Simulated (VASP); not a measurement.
# Pt4Au in VASP: single point with RPBE

Aim: the single point of Pt4Au with RPBE.

All numbers are computed with VASP 6.6.1; they aren't measurements. Logs are shortened: lines on timing, memory, paths and dates and some standing lists are left out, and cuts for length are marked.

### 1 The cell of the first run

The cell holds a slab with vacuum, 5 atoms: a = 2.823 Å, b = 2.823 Å, c = 25.916 Å, α = 90.00°, β = 90.00°, γ = 120.00°.

### 2 Single point, RPBE

File INCAR:

```
ALGO     = Normal         # electronic algorithm
DIPOL    = 0.5 0.5 0.507
EDIFF    = 1E-6           # SCF threshold, eV
ENCUT    = 400            # plane-wave cutoff, eV
GGA      = RP             # functional
GGA_COMPAT= F            
IDIPOL   = 3            
ISIF     = 2              # what is computed and relaxed
ISMEAR   = 0              # smearing method
LASPH    = T              # aspherical terms in the spheres
LCHARG   = F              # write CHGCAR
LDIPOL   = T            
LREAL    = F              # projectors in reciprocal space
LWAVE    = F              # write WAVECAR
NBANDS   = 34             # bands
NELM     = 120            # most SCF steps
NELMDL   = -8           
PREC     = Accurate       # precision mode
SIGMA    = 0.1            # smearing width, eV
```

File KPOINTS:

```
k-points
0
Gamma
  12 12 1
```

File POSCAR:

```
Pt4Au
1.0
    2.8233810868      0.0000000000      0.0000000000
   -1.4116905434      2.4451197457      0.0000000000
    0.0000000000      0.0000000000     25.9158430120
Pt Au
4 1
Direct
    0.6666666667      0.3333333333      0.3279847002
    0.3333333333      0.6666666667      0.4169372766
    0.0000000000      0.0000000000      0.5052788376
    0.6666666667      0.3333333333      0.5945848720
    0.3333333333      0.6666666667      0.6906497792
```

Potentials or basis: VASP PAW PBE potentials, release 64 (Pt, Au).

On the command line:

```
$ cat potpaw_PBE.64/Pt/POTCAR potpaw_PBE.64/Au/POTCAR > POTCAR
$ mpirun -np 1 vasp_std > vasp.out
```

OUTCAR:

```text
EDIFF = 1E-6
   ENCUT = 400
   GGA = RP
   ISIF = 2
   ISMEAR = 0
   LASPH = T
   LREAL = F
   NELM = 120
   NELMDL = -8
   PREC = Accurate

 ion  position               nearest neighbor table
   1  0.667  0.333  0.328-   2 2.82   2 2.82   2 2.82
   2  0.333  0.667  0.417-   3 2.81   3 2.81   3 2.81   1 2.82   1 2.82   1 2.82
   3  0.000  0.000  0.505-   2 2.81   2 2.81   2 2.81   4 2.83   4 2.83   4 2.83
   4  0.667  0.333  0.595-   3 2.83   3 2.83   3 2.83   5 2.98   5 2.98   5 2.98
   5  0.333  0.667  0.691-   4 2.98   4 2.98   4 2.98

  LATTYP: Found a hexagonal cell.
 ALAT       =     2.8233810868
 C/A-ratio  =     9.1790099229

  Lattice vectors:

 A1 = (   2.8233810868,   0.0000000000,   0.0000000000)
 A2 = (  -1.4116905434,   2.4451197457,   0.0000000000)
 A3 = (   0.0000000000,   0.0000000000,  25.9158430120)

Analysis of symmetry for initial positions (statically):
=====================================================================
 Subroutine PRICEL returns:
 Original cell was already a primitive cell.

 Routine SETGRP: Setting up the symmetry group for a
 hexagonal supercell.

 Subroutine GETGRP returns: Found  6 space group operations
 (whereof  6 operations were pure point group operations)
 out of a pool of 24 trial point group operations.

The static configuration has the point symmetry C_3v.

Analysis of symmetry for dynamics (positions and initial velocities):
=====================================================================
 Subroutine PRICEL returns:
 Original cell was already a primitive cell.

 Routine SETGRP: Setting up the symmetry group for a
 hexagonal supercell.

 Subroutine GETGRP returns: Found  6 space group operations
 (whereof  6 operations were pure point group operations)
 out of a pool of 24 trial point group operations.

The dynamic configuration has the point symmetry C_3v.

 Subroutine INISYM returns: Found  6 space group operations
 (whereof  6 operations are pure point group operations),
 and found     1 'primitive' translations

----------------------------------------------------------------------------------------

                                     Primitive cell

  volume of cell :     178.9101

  direct lattice vectors                    reciprocal lattice vectors
     2.823381087  0.000000000  0.000000000     0.354185273  0.204488963  0.000000000
    -1.411690543  2.445119746  0.000000000     0.000000000  0.408977925  0.000000000
[... 93 lines left out ...]
   POTIM  = 0.5000    time-step for ionic-motion
   TEBEG  =    0.0;   TEEND  =   0.0 temperature during run
   PSTRESS=    0.0 pullay stress
   NELECT =      51.0000    total number of electrons
   NUPDOWN=      -1.0000    fix difference up-down
   EMIN   =  10.00;   EMAX   =-10.00  energy-range for DOS
   EFERMI =   0.00;   METHOD = LEGACY
   ISMEAR =     0;   SIGMA  =   0.10  broadening in eV -4-tet -1-fermi 0-gaus
   EFERMI_NEDOS =   21; number of points for ismear=-14 and -15
   IALGO  =     38    algorithm
   IMIX   =      4    mixing-type and parameters
     AMIX     =   0.40;   BMIX     =  1.00
     AMIX_MAG =   1.60;   BMIX_MAG =  1.00
  volume/ion in A,a.u.               =      35.78       241.47
  Fermi-wavevector in a.u.,A,eV,Ry     =   1.077424  2.036036 15.794215  1.160842
  Thomas-Fermi vector in A             =   2.213335
   LORBIT       =      0    0 simple, 1 ext, 2 COOP (PROOUT), +10 PAW based schemes
   GGA     = RP    functional components
   LHFCALC =     F    Hartree Fock is set to
   AEXX    =    0.0000 exact exchange contribution
   IVDW    =     0    specifies the selected vdW correction
   LEPSILON=     F    determine dielectric tensor
   LRPA    =     F    only Hartree local field effects (RPA)
 non-spin polarized calculation
 Gauss-broadening in eV      SIGMA  =   0.10
  energy-cutoff  :      400.00
  volume of cell :      178.91
 maximum number of plane-waves:      3290
   NGX =  9   NGY =  9   NGZ = 85

 dipolmoment           0.000000      0.000000      0.008874 electrons x Angstroem

 number of electron      50.9999978 magnetization

 dipolmoment           0.000000      0.000000     -0.014668 electrons x Angstroem

 Free energy of the ion-electron system (eV)
  ---------------------------------------------------
  ext. energy  EPLUGINS =         0.00000000
  ---------------------------------------------------
  free energy    TOTEN  =       -23.65532731 eV

  energy without entropy =      -23.60962043  energy(sigma->0) =      -23.63247387

 E-fermi :   1.5690     XC(G=0):  -6.5546

 val. band max:        1.5613894733   @ k =   0.1667   0.0000   0.0000
 cond. band min:       1.5935985616   @ k =   0.2500   0.0000   0.0000
 fundamental gap:      0.0322090883
 Fermi energy:         1.5689751250

 k-point     1 :       0.0000    0.0000    0.0000
  band No.  band energies     occupation
      1      -7.5908      2.00000
      2      -6.6501      2.00000
      3      -5.7911      2.00000
      4      -5.1672      2.00000
      5      -5.0111      2.00000
      6      -2.4419      2.00000
[... 692 lines left out ...]
     33       8.2325      0.00000
     34       8.9389      0.00000

------------------------ aborting loop because EDIFF is reached ----------------------------------------

 vacuum level on the upper side and lower side of the slab       (xc-potential included)        -0.381         0.018

  FORCE on cell =-STRESS in cart. coord.  units (eV):
  Direction    XX          YY          ZZ          XY          YZ          ZX
  --------------------------------------------------------------------------------------
  -------------------------------------------------------------------------------------
  Total       -2.4616136     -2.4616136      0.1528413      0.0000000      0.0000000     -0.0000000
  in kB      -22.0442585    -22.0442585      1.3687251      0.0000000      0.0000000     -0.0000000
  external PRESSURE =     -14.2399306 kB  Pullay stress =       0.0000000 kB

 VOLUME and BASIS-vectors are now :
 -----------------------------------------------------------------------------
  energy-cutoff  :      400.00
  volume of cell :      178.91
      direct lattice vectors                 reciprocal lattice vectors
     2.823381087  0.000000000  0.000000000     0.354185273  0.204488963  0.000000000
    -1.411690543  2.445119746  0.000000000     0.000000000  0.408977925  0.000000000
     0.000000000  0.000000000 25.915843012     0.000000000  0.000000000  0.038586435

 POSITION                                       TOTAL-FORCE (eV/Angst)
 -----------------------------------------------------------------------------------
      1.41169      0.81504      8.50000         0.000000      0.000000     -0.093795
     -0.00000      1.63008     10.80528         0.000000      0.000000      0.103876
      0.00000      0.00000     13.09473        -0.000000      0.000000     -0.023460
      1.41169      0.81504     15.40917        -0.000000      0.000000      0.017079
     -0.00000      1.63008     17.89877         0.000000     -0.000000     -0.003699
 -----------------------------------------------------------------------------------
    total drift:                               -0.000000     -0.000000      0.000007

  FREE ENERGIE OF THE ION-ELECTRON SYSTEM (eV)
  ---------------------------------------------------
  free  energy   TOTEN  =       -23.6553273088 eV

  energy  without entropy=      -23.6096204332  energy(sigma->0) =      -23.63247387

 vacuum level on the upper side and lower side of the slab         6.586         6.997
```

OSZICAR:

```text
N       E                     dE             d eps       ncg     rms          rms(c)
DAV:   1     0.287512823414E+03    0.28751E+03   -0.20267E+04  1316   0.105E+03
DAV:   2    -0.126826761629E+02   -0.30020E+03   -0.27781E+03  1560   0.245E+02
DAV:   3    -0.249309406069E+02   -0.12248E+02   -0.11685E+02  1494   0.477E+01
[... 35 lines left out ...]
DAV:  39    -0.236553177757E+02   -0.16517E-05   -0.29500E-06   990   0.152E-02    0.281E-03
DAV:  40    -0.236553219888E+02   -0.42131E-05   -0.47410E-07   886   0.446E-03    0.211E-03
DAV:  41    -0.236553247797E+02   -0.27908E-05   -0.21533E-07   878   0.382E-03    0.174E-03
DAV:  42    -0.236553263794E+02   -0.15997E-05   -0.15289E-07   896   0.187E-03    0.103E-03
DAV:  43    -0.236553273088E+02   -0.92947E-06   -0.85131E-08   856   0.167E-03
   1 F= -.23655327E+02 E0= -.23632474E+02  d E =-.457069E-01
```

Wall time 3.2 min (1 thread of Intel Xeon 8481C, shared host); peak memory 0.26 GiB.

Results:

```
Free energy            : -23.6553 eV
Largest force          : 0.104 eV/Å
Band gap on the k mesh : zero (an odd number of electrons rules out a gap without spin polarisation)
```

Forces on the atoms (eV/Å):
```
Pt   0.000  0.000 -0.094
Pt   0.000  0.000  0.104
Pt   0.000  0.000 -0.023
Pt   0.000  0.000  0.017
Au   0.000  0.000 -0.004
```

Caveat: the PAW data sets were made with another functional, which shifts forces and pressure a little; spin-orbit coupling is left out, which moves the levels of the heavy elements.

The gap in the log of VASP goes by the Fermi energy; the results here count the filled bands.